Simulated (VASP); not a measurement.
Wanted: the native input for a VASP 6.6.1 run.

* Task: single point
* Functional: PBE
* Potentials or basis: VASP PAW PBE potentials, release 64 (Ta_sv_GW, N)
* Cutoff: 700 eV
* k mesh: 4 × 4 × 4
* Occupations: gaussian, width 0.1 eV
* Spin: no spin polarisation
* Dipole correction: no
* Further INCAR settings: ALGO = Normal; EDIFF = 1e-06; NBANDS = 42

The structure of Ta4N3 lies in POSCAR:

```
Ta4N3
1.0
    4.1698642300      0.0000000000      0.0000000000
    0.0000000000      4.8098710100      0.0000000000
    0.0000000000      0.0000000000      5.7046534000
Ta N
4 3
Direct
    0.2426681500      0.6777137400      0.0000000000
    0.7573318500      0.6777137400      0.0000000000
    0.7573318500      0.3222862600      0.0000000000
    0.2426681500      0.3222862600      0.0000000000
    0.5000000000      0.1662430000      0.0000000000
    0.5000000000      0.8337570000      0.0000000000
    0.5000000000      0.5000000000      0.5000000000
```

The cell was generated, and may not be a known phase.

These files were run (other wordings do the same):

INCAR

```
ALGO = Normal ; EDIFF = 1E-6
ENCUT = 700 ; GGA = PE
GGA_COMPAT = F ; ISIF = 2
ISMEAR = 0 ; LASPH = T
LCHARG = F ; LREAL = F
LWAVE = F ; NBANDS = 42
NELM = 120 ; PREC = Accurate
SIGMA = 0.1
```

KPOINTS

```
k-points
0
Gamma
  4 4 4
```

Potentials or basis: VASP PAW PBE potentials, release 64 (Ta_sv_GW, N).

Launch:

```sh
$ cat potpaw_PBE.64/Ta_sv_GW/POTCAR potpaw_PBE.64/N/POTCAR > POTCAR
$ mpirun -np 1 vasp_std > vasp.out
```

It gave:

* Pressure: 347.3 GPa
* Largest force: 69.202 eV/Å
* Band gap on the k mesh: zero (an odd number of electrons rules out a gap without spin polarisation)

Caveat: the k points lie up to 0.38 Å⁻¹ apart, too coarse for converged energies and pressures of a metal; atoms lie so close that the PAW spheres overlap strongly, which falsifies energies and pressures; spin-orbit coupling is left out, which moves the levels of the heavy elements; an odd number of electrons without spin polarisation forces a metal; a magnetic or distorted state may lie lower.

Run time: 3.1 min on 1 thread of Intel(R) Xeon(R) 6975P-C (Granite Rapids), on a shared host, peak memory 0.35 GiB.
